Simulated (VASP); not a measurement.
# Si (a cell with a defect) in VASP: a series of runs

Si (a cell with a defect) is run at these levels: PBE+D3(BJ); tasks: single point.

All numbers are computed with VASP 6.6.1; they aren't measurements. Logs are shortened: lines on timing, memory, paths and dates and some standing lists are left out, and cuts for length are marked.

### 1 The cell of the first run

The cell holds a defect, 17 atoms: a = 7.679 Å, b = 7.679 Å, c = 7.679 Å, α = 60.00°, β = 60.00°, γ = 60.00°.

### 2 Single point, PBE+D3(BJ)

INCAR reads:

```
  PREC = Accurate
  ENCUT = 400
  EDIFF = 1E-6
  ISMEAR = 0
  SIGMA = 0.02
  LREAL = F
  LASPH = T
  NELM = 120
  ALGO = Normal
  ISIF = 2
  LWAVE = F
  LCHARG = F
  GGA = PE
  IVDW = 12
  NBANDS = 48
  GGA_COMPAT = F
```

KPOINTS reads:

```
regular mesh
0
Gamma
  2 2 2
```

POSCAR reads:

```
Si
1.0
    0.0000000000      5.4300000000      5.4300000000
    5.4300000000      0.0000000000      5.4300000000
    5.4300000000      5.4300000000      0.0000000000
Si
17
Direct
   -0.0081044199     -0.0019226519      0.0134147330
    0.1114487109      0.1195934622      0.1507901473
    0.0139666667      0.0157598527      0.5179429098
    0.1370258748      0.1417387661      0.6418035912
   -0.0163416206      0.5058029466      0.0064635359
    0.1154025783      0.6260977901      0.1263093923
   -0.0067425414      0.5136935543      0.4982784530
    0.1148283610      0.6486677716      0.6201104972
    0.5006502762     -0.0107583794      0.0048858195
    0.6204850829      0.1206861878      0.1250648250
    0.5084952118     -0.0023930018      0.4964821363
    0.6468388582      0.1185104972      0.6157047882
    0.4891825967      0.4943231123     -0.0060142726
    0.6136781768      0.6191048803      0.1184674954
    0.5018203499      0.5053280847      0.4884857274
    0.6214237569      0.6257569061      0.6202408840
    0.2701651013      0.2705851750      0.7737555249
```

Potentials or basis: VASP PAW PBE potentials, release 64 (Si).

Launch:

```
$ cat potpaw_PBE.64/Si/POTCAR > POTCAR
$ mpirun -np 1 vasp_std > vasp.out
```

OUTCAR:

```text
PREC = Accurate
   ENCUT = 400
   EDIFF = 1E-6
   ISMEAR = 0
   LREAL = F
   LASPH = T
   NELM = 120
   ISIF = 2
   GGA = PE
   IVDW = 12
 IVDW          = 12

 ion  position               nearest neighbor table
   1  0.992  0.998  0.013-  10 2.33   6 2.33   4 2.35   2 2.37  17 3.00
   2  0.111  0.120  0.151-   3 2.32   1 2.37  17 2.40   5 2.42   9 2.44
   3  0.014  0.016  0.518-   8 2.32   2 2.32  12 2.32   4 2.34
   4  0.137  0.142  0.642-   3 2.34  11 2.35   1 2.35   7 2.35  17 2.47
   5  0.984  0.506  0.006-  14 2.32   6 2.33   2 2.42   8 2.43  17 2.57
   6  0.115  0.626  0.126-   5 2.33   1 2.33   7 2.33  13 2.35
   7  0.993  0.514  0.498-  16 2.33   6 2.33   4 2.35   8 2.37  17 3.01
   8  0.115  0.649  0.620-   3 2.32   7 2.37  17 2.40   5 2.43  15 2.43
   9  0.501  0.989  0.005-  14 2.32  10 2.33  12 2.44   2 2.44  17 2.54
  10  0.620  0.121  0.125-   9 2.33  11 2.33   1 2.33  13 2.34
  11  0.508  0.998  0.496-  10 2.33  16 2.33   4 2.35  12 2.37  17 3.00
  12  0.647  0.119  0.616-   3 2.32  11 2.37  17 2.39  15 2.43   9 2.44
  13  0.489  0.494  0.994-  14 2.34  10 2.34  16 2.35   6 2.35
  14  0.614  0.619  0.118-   5 2.32  15 2.32   9 2.32  13 2.34
  15  0.502  0.505  0.488-  14 2.32  16 2.33  12 2.43   8 2.43  17 2.56
  16  0.621  0.626  0.620-  15 2.33  11 2.33   7 2.33  13 2.35
  17  0.270  0.271  0.774-  12 2.39   2 2.40   8 2.40   4 2.47   9 2.54  15 2.56   5 2.57  11 3.00
                             1 3.00   7 3.01

  LATTYP: Found a face centered cubic cell.
 ALAT       =    10.8600000000

  Lattice vectors:

 A1 = (   0.0000000000,   5.4300000000,   5.4300000000)
 A2 = (   5.4300000000,   0.0000000000,   5.4300000000)
 A3 = (   5.4300000000,   5.4300000000,   0.0000000000)

Analysis of symmetry for initial positions (statically):
=====================================================================
 Subroutine PRICEL returns:
 Original cell was already a primitive cell.

 Routine SETGRP: Setting up the symmetry group for a
 face centered cubic supercell.

 Subroutine GETGRP returns: Found  1 space group operations
 (whereof  1 operations were pure point group operations)
 out of a pool of 48 trial point group operations.

The static configuration has the point symmetry C_1 .

Analysis of symmetry for dynamics (positions and initial velocities):
=====================================================================
 Subroutine PRICEL returns:
 Original cell was already a primitive cell.

 Routine SETGRP: Setting up the symmetry group for a
 face centered cubic supercell.

 Subroutine GETGRP returns: Found  1 space group operations
 (whereof  1 operations were pure point group operations)
 out of a pool of 48 trial point group operations.

The dynamic configuration has the point symmetry C_1 .

 Subroutine INISYM returns: Found  1 space group operations
 (whereof  1 operations are pure point group operations),
 and found     1 'primitive' translations

----------------------------------------------------------------------------------------

                                     Primitive cell

  volume of cell :     320.2060

  direct lattice vectors                    reciprocal lattice vectors
     0.000000000  5.430000000  5.430000000    -0.092081031  0.092081031  0.092081031
     5.430000000  0.000000000  5.430000000     0.092081031 -0.092081031  0.092081031
     5.430000000  5.430000000  0.000000000     0.092081031  0.092081031 -0.092081031

  length of vectors
     7.679179644  7.679179644  7.679179644     0.159489025  0.159489025  0.159489025

  position of ions in fractional coordinates (direct lattice)
     0.991895580  0.998077348  0.013414733
     0.111448711  0.119593462  0.150790147
     0.013966667  0.015759853  0.517942910
     0.137025875  0.141738766  0.641803591
     0.983658379  0.505802947  0.006463536
     0.115402578  0.626097790  0.126309392
[... 9 lines left out ...]
     0.621423757  0.625756906  0.620240884
     0.270165101  0.270585175  0.773755525

  ion indices of the primitive-cell ions
   primitive index   ion index
                 1           1
                 2           2
                 3           3
                 4           4
                 5           5
                 6           6
[... 9 lines left out ...]
                16          16
                17          17

----------------------------------------------------------------------------------------

 KPOINTS: regular mesh

Automatic generation of k-mesh.
 Grid dimensions read from file:
 generate k-points for:    2    2    2

 Generating k-lattice:

  Cartesian coordinates                     Fractional coordinates (reciprocal lattice)
    -0.046040516  0.046040516  0.046040516     0.500000000  0.000000000  0.000000000
     0.046040516 -0.046040516  0.046040516     0.000000000  0.500000000  0.000000000
     0.046040516  0.046040516 -0.046040516     0.000000000  0.000000000  0.500000000

  Length of vectors
     0.079744512  0.079744512  0.079744512

  Shift w.r.t. Gamma in fractional coordinates (k-lattice)
     0.000000000  0.000000000  0.000000000

 Subroutine IBZKPT returns following result:
 ===========================================

 Found      8 irreducible k-points:

 Following reciprocal coordinates:
            Coordinates               Weight
  0.000000  0.000000  0.000000      1.000000
  0.500000  0.000000  0.000000      1.000000
  0.000000  0.500000  0.000000      1.000000
  0.000000  0.000000  0.500000      1.000000
  0.500000  0.500000  0.500000      1.000000
  0.500000  0.500000  0.000000      1.000000
  0.000000  0.500000  0.500000      1.000000
  0.500000  0.000000  0.500000      1.000000
   k-points           NKPTS =      8   k-points in BZ     NKDIM =      8   number of bands    NBANDS=     48
   number of dos      NEDOS =    301   number of ions     NIONS =     17
   total plane-waves  NPLWV = 125000
   dimension x,y,z NGX =    50 NGY =   50 NGZ =   50
   dimension x,y,z NGXF=   100 NGYF=  100 NGZF=  100
   ions per type =              17
   NGX,Y,Z   is equivalent  to a cutoff of  10.82, 10.82, 10.82 a.u.
   NGXF,Y,Z  is equivalent  to a cutoff of  21.65, 21.65, 21.65 a.u.
 SYSTEM =  unknown system
   PREC   = accura    normal or accurate (medium, high low for compatibility)
   ISTART =      0    job   : 0-new  1-cont  2-samecut
   ICHARG =      2    charge: 1-file 2-atom 10-const
   ISPIN  =      1    spin polarized calculation?
   LNONCOLLINEAR =      F non collinear calculations
   LSORBIT =      F    spin-orbit coupling
   LASPH  =      T    aspherical Exc in radial PAW
   ENCUT  =  400.0 eV  29.40 Ry    5.42 a.u.  12.52 12.52 12.52*2*pi/ulx,y,z
   NELM   =    120;   NELMIN=  2; NELMDL= -5     # of ELM steps
   EDIFF  = 0.1E-05   stopping-criterion for ELM
   LREAL  =      F    real-space projection
   EDIFFG = 0.1E-04   stopping-criterion for IOM
   NSW    =      0    number of steps for IOM
   IBRION =     -1    ionic relax: 0-MD 1-quasi-New 2-CG
   NFREE  =      0    steps in history (QN), initial steepest desc. (CG)
   ISIF   =      2    stress and relaxation
   ISYM   =      2    0-nonsym 1-usesym 2-fastsym
   POTIM  = 0.5000    time-step for ionic-motion
   TEBEG  =    0.0;   TEEND  =   0.0 temperature during run
   PSTRESS=    0.0 pullay stress
   NELECT =      68.0000    total number of electrons
   NUPDOWN=      -1.0000    fix difference up-down
   EMIN   =  10.00;   EMAX   =-10.00  energy-range for DOS
   EFERMI =   0.00;   METHOD = LEGACY
   ISMEAR =     0;   SIGMA  =   0.02  broadening in eV -4-tet -1-fermi 0-gaus
   EFERMI_NEDOS =   21; number of points for ismear=-14 and -15
   IALGO  =     38    algorithm
   IMIX   =      4    mixing-type and parameters
     AMIX     =   0.40;   BMIX     =  1.00
     AMIX_MAG =   1.60;   BMIX_MAG =  1.00
  volume/ion in A,a.u.               =      18.84       127.11
  Fermi-wavevector in a.u.,A,eV,Ry     =   0.976715  1.845724 12.979587  0.953973
  Thomas-Fermi vector in A             =   2.107356
   LORBIT       =      0    0 simple, 1 ext, 2 COOP (PROOUT), +10 PAW based schemes
   GGA     = PE    functional components
   LHFCALC =     F    Hartree Fock is set to
   AEXX    =    0.0000 exact exchange contribution
   IVDW    =    12    specifies the selected vdW correction
   LEPSILON=     F    determine dielectric tensor
   LRPA    =     F    only Hartree local field effects (RPA)
 non-spin polarized calculation
 Gauss-broadening in eV      SIGMA  =   0.02
  energy-cutoff  :      400.00
  volume of cell :      320.21
 maximum number of plane-waves:      5817
   NGX = 25   NGY = 25   NGZ = 25

 number of electron      67.9999999 magnetization

 Free energy of the ion-electron system (eV)
  ---------------------------------------------------
  ext. energy  EPLUGINS =         0.00000000
  ---------------------------------------------------
  free energy    TOTEN  =       -87.81677577 eV

  energy without entropy =      -87.81312870  energy(sigma->0) =      -87.81495223

 E-fermi :   6.8791     XC(G=0):  -9.6849

 val. band max:        6.7796022830   @ k =   0.0000   0.0000   0.0000
 cond. band min:       6.8808781482   @ k =   0.0000   0.5000   0.5000
 fundamental gap:      0.1012758652
 Fermi energy:         6.8791031680

 k-point     1 :       0.0000    0.0000    0.0000
  band No.  band energies     occupation
      1      -6.2892      2.00000
      2      -3.8319      2.00000
      3      -3.6294      2.00000
      4      -3.6239      2.00000
      5      -3.5021      2.00000
      6      -2.7353      2.00000
[... 38 lines left out ...]
     45       8.2558      0.00000
     46       8.9074      0.00000

 k-point     2 :       0.5000    0.0000    0.0000
  band No.  band energies     occupation
      1      -5.8641      2.00000
      2      -4.9746      2.00000
      3      -3.5957      2.00000
      4      -3.4374      2.00000
      5      -3.2888      2.00000
      6      -2.9783      2.00000
[... 38 lines left out ...]
     45       9.7450      0.00000
     46       9.8907      0.00000

 k-point     3 :       0.0000    0.5000    0.0000
  band No.  band energies     occupation
      1      -5.8663      2.00000
      2      -4.9695      2.00000
      3      -3.5951      2.00000
      4      -3.4413      2.00000
      5      -3.2853      2.00000
      6      -2.9718      2.00000
[... 38 lines left out ...]
     45       9.7565      0.00000
     46       9.8899      0.00000

 k-point     4 :       0.0000    0.0000    0.5000
  band No.  band energies     occupation
      1      -5.8646      2.00000
      2      -4.9734      2.00000
      3      -3.5955      2.00000
      4      -3.4382      2.00000
      5      -3.2882      2.00000
      6      -2.9767      2.00000
[... 38 lines left out ...]
     45       9.7484      0.00000
     46       9.8900      0.00000

 k-point     5 :       0.5000    0.5000    0.5000
  band No.  band energies     occupation
      1      -5.9029      2.00000
      2      -4.8950      2.00000
      3      -3.5022      2.00000
      4      -3.4231      2.00000
      5      -3.4150      2.00000
      6      -2.9774      2.00000
[... 38 lines left out ...]
     45       9.8514      0.00000
     46      10.0155      0.00000

 k-point     6 :       0.5000    0.5000    0.0000
  band No.  band energies     occupation
      1      -5.7376      2.00000
      2      -4.7108      2.00000
      3      -4.0154      2.00000
      4      -3.8748      2.00000
      5      -3.8282      2.00000
      6      -3.6293      2.00000
[... 38 lines left out ...]
     45      10.1660      0.00000
     46      10.3640      0.00000

 k-point     7 :       0.0000    0.5000    0.5000
  band No.  band energies     occupation
      1      -5.7371      2.00000
      2      -4.7127      2.00000
      3      -4.0157      2.00000
      4      -3.8741      2.00000
      5      -3.8284      2.00000
      6      -3.6281      2.00000
[... 38 lines left out ...]
     45      10.1654      0.00000
     46      10.3662      0.00000

 k-point     8 :       0.5000    0.0000    0.5000
  band No.  band energies     occupation
      1      -5.7396      2.00000
      2      -4.7043      2.00000
      3      -4.0140      2.00000
      4      -3.8757      2.00000
      5      -3.8295      2.00000
      6      -3.6336      2.00000
[... 38 lines left out ...]
     45      10.1765      0.00000
     46      10.3562      0.00000
 [bands above 46 left out]

------------------------ aborting loop because EDIFF is reached ----------------------------------------

 Edisp (eV)   -5.64443

 E8    (eV) :    -2.3350

  FORCE on cell =-STRESS in cart. coord.  units (eV):
  Direction    XX          YY          ZZ          XY          YZ          ZX
  --------------------------------------------------------------------------------------
  -------------------------------------------------------------------------------------
  Total       3.68926     4.25108     3.82932    -0.69837    -0.70270    -0.67627
  in kB      18.45953    21.27062    19.16032    -3.49435    -3.51602    -3.38375
  external pressure =       19.63 kB  Pullay stress =        0.00 kB

 VOLUME and BASIS-vectors are now :
 -----------------------------------------------------------------------------
  energy-cutoff  :      400.00
  volume of cell :      320.21
      direct lattice vectors                 reciprocal lattice vectors
     0.000000000  5.430000000  5.430000000    -0.092081031  0.092081031  0.092081031
     5.430000000  0.000000000  5.430000000     0.092081031 -0.092081031  0.092081031
     5.430000000  5.430000000  0.000000000     0.092081031  0.092081031 -0.092081031

 POSITION                                       TOTAL-FORCE (eV/Angst)
 -----------------------------------------------------------------------------------
      5.49240      5.45884     10.80555        -0.004166     -0.003221      0.040666
      1.46818      1.42396      1.25456        -0.029298      0.000457      0.125938
      2.89801      2.88827      0.16142        -0.061333     -0.064115     -0.061068
      4.25464      4.22904      1.51369        -0.103702     -0.097522     -0.101520
      2.78161      5.37636      8.08778         0.040574      0.021939      0.028833
      4.08557      1.31250      4.02635         0.038440      0.027335      0.020772
[... 9 lines left out ...]
      6.76577      6.74224      6.77219         0.020288      0.029178      0.036877
      5.67077      5.66849      2.93627        -0.208561     -0.230869     -0.215780
 -----------------------------------------------------------------------------------
    total drift:                                0.000138     -0.000011     -0.000022

  FREE ENERGIE OF THE ION-ELECTRON SYSTEM (eV)
  ---------------------------------------------------
  free  energy   TOTEN  =       -93.4612041608 eV

  energy  without entropy=      -93.4575570910  energy(sigma->0) =      -93.45938063
```

Wall time 98 s (1 thread of Intel Xeon (Emerald Rapids), shared host); peak memory 0.35 GiB.

Results:

| Quantity | Value |
| --- | --- |
| Free energy | -93.4612 eV |
| Pressure | 2.0 GPa |
| Largest force | 0.379 eV/Å |
| Band gap on the k mesh | zero (bands 34 and 35 overlap by 0.13 eV) |
| Dispersion energy per atom | -0.332 eV |

Forces on the atoms (eV/Å):
```
Si  -0.004 -0.003  0.041
Si  -0.029  0.000  0.126
Si  -0.061 -0.064 -0.061
Si  -0.104 -0.098 -0.102
Si   0.041  0.022  0.029
Si   0.038  0.027  0.021
Si  -0.005  0.046 -0.005
Si  -0.015  0.105 -0.010
Si   0.021  0.043  0.019
Si   0.027  0.032  0.029
Si   0.038 -0.003 -0.003
Si   0.133 -0.002 -0.026
Si   0.043  0.031  0.040
Si   0.037  0.046  0.040
Si   0.028  0.018  0.041
Si   0.020  0.029  0.037
Si  -0.209 -0.231 -0.216
```

Caveat: the k points lie up to 0.50 Å⁻¹ apart.

### 3 Single point, PBE+D3(BJ)

INCAR reads:

```
PREC = Accurate ; ENCUT = 400
EDIFF = 1E-6 ; ISMEAR = 0
SIGMA = 0.02 ; LREAL = False
LASPH = True ; NELM = 120
ALGO = Normal ; ISIF = 2
LWAVE = False ; LCHARG = False
GGA = PE ; IVDW = 12
NBANDS = 48 ; GGA_COMPAT = False
```

KPOINTS reads:

```
Automatic mesh
0
Gamma
  2 2 2
```

POSCAR reads:

```
Si
1.0
    0.0000000000      5.4300000000      5.4300000000
    5.4300000000      0.0000000000      5.4300000000
    5.4300000000      5.4300000000      0.0000000000
Si
17
Direct
    0.0069869232     -0.0137848108      0.0032282494
    0.1215746394      0.1096402669      0.1590276588
   -0.0674377080      0.0225474565      0.5222386585
    0.1214337291      0.1097290715      0.6094383660
    0.0070397104      0.5034665991      0.0032114204
    0.1589843271      0.6137041550      0.1135419129
    0.0068347600      0.5035129999      0.4860530392
    0.1214711687      0.6593078224      0.6094065666
    0.4945216563     -0.0058423150      0.0171121759
    0.6358576885      0.1174215556      0.1234023133
    0.4943625312     -0.0055671791      0.4943037629
    0.5485631747      0.1504251205      0.6506387737
    0.5337148057      0.4887932233     -0.0113427169
    0.6359139489      0.6232754796      0.1233498961
    0.4944020549      0.5169392736      0.4942395087
    0.6356973730      0.6235090349      0.6172942079
    0.1144144169      0.2952404460      0.7950346068
```

Potentials or basis: VASP PAW PBE potentials, release 64 (Si).

Launch:

```
$ cat potpaw_PBE.64/Si/POTCAR > POTCAR
$ mpirun -np 1 vasp_std > vasp.out
```

Wall time 98 s (1 thread of Intel Xeon (Emerald Rapids), shared host); peak memory 0.35 GiB.

Results (log left out):

* Free energy: -93.3338 eV
* Pressure: 1.6 GPa
* Largest force: 0.040 eV/Å
* Band gap on the k mesh: 0.03 eV
* Dispersion energy per atom: -0.332 eV

Forces on the atoms (eV/Å):
```
Si  -0.002  0.003  0.008
Si   0.010 -0.005 -0.010
Si   0.004 -0.002 -0.003
Si   0.006 -0.008 -0.009
Si  -0.008  0.003  0.002
Si  -0.005  0.006  0.005
Si  -0.003  0.009  0.004
Si   0.010 -0.008 -0.006
Si   0.012  0.000 -0.012
Si  -0.017  0.017  0.000
Si  -0.004 -0.011 -0.012
Si  -0.013  0.005  0.011
Si   0.023 -0.023 -0.023
Si   0.000  0.016  0.017
Si   0.012 -0.010  0.003
Si  -0.017  0.000  0.017
Si  -0.007  0.007  0.007
```

Stress tensor (GPa, compression positive):
```
 1.64  0.34  0.34
 0.34  1.64 -0.34
 0.34 -0.34  1.64
```

Levels at points of the mesh, in eV from the valence-band top:
```
           k point  band 31  band 32  band 33  band 34  band 35  band 36  band 37  band 38
(0.00, 0.00, 0.00)    -1.14    -0.64    -0.64    -0.42     0.03     0.03     0.34     0.34
(0.50, 0.00, 0.00)    -1.34    -1.23    -1.23    -0.13     0.47     0.47     1.27     1.27
(0.00, 0.50, 0.00)    -1.33    -1.29    -0.80    -0.15     0.29     0.74     1.00     1.15
(0.00, 0.00, 0.50)    -1.33    -1.29    -0.80    -0.15     0.29     0.73     1.00     1.15
(0.50, 0.50, 0.50)    -1.33    -1.29    -0.80    -0.15     0.29     0.74     1.00     1.15
(0.50, 0.50, 0.00)    -1.83    -1.66    -0.61     0.00     0.50     1.42     1.55     1.65
(0.00, 0.50, 0.50)    -1.83    -1.66    -0.61     0.00     0.50     1.42     1.55     1.65
(0.50, 0.00, 0.50)    -1.83    -1.66    -0.61     0.00     0.50     1.42     1.55     1.65
```

Caveat: the k points lie up to 0.50 Å⁻¹ apart.

[end of part 1 of 3]

The gap in the log of VASP goes by the Fermi energy; the results here count the filled bands.